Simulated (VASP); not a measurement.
Here is a VASP 6.6.1 calculation.

File INCAR:

```
PREC = Accurate
ENCUT = 520
EDIFF = 1E-6
ISMEAR = 0
SIGMA = 0.1
LREAL = False
LASPH = True
NELM = 60
ALGO = Normal
ISIF = 2
LWAVE = False
LCHARG = False
LDIPOL = True
IDIPOL = 3
DIPOL = 0.5 0.5 0.646
GGA = PE
IVDW = 12
NBANDS = 14
```

The input KPOINTS:

```
regular mesh
0
Gamma
  3 3 1
```

The input POSCAR:

```
Br
1.0
    9.0651812496      0.0000000000      0.0000000000
   -4.5325906248      8.2023281948      0.0000000000
    0.0000000000      0.0000000000     24.1584415470
Br
2
Direct
    0.6066175610      0.2142196266      0.6462878980
    0.1091200919      0.2209491944      0.6458291700
```

Potentials or basis: VASP PAW PBE potentials, release 64 (Br).

Launch:

```console
$ cat potpaw_PBE.64/Br/POTCAR > POTCAR
$ mpirun -np 1 vasp_std > vasp.out
```

(1) Estimate the gap between the frontier levels.

(2) Predict the largest force.

(3) Predict the dispersion energy per atom.

Answers

(1) zero (band 7 reaches -7.62 eV, above the bottom of band 8 at -7.64 eV).

(2) 0.006 eV/Å.

(3) -0.014 eV.

A run of the PBE+D3(BJ) single point behind this (2 atoms in its input) took 2.4 min (wall time) on one MPI rank of Intel Xeon 6975P-C (Granite Rapids). The host was shared with other jobs.
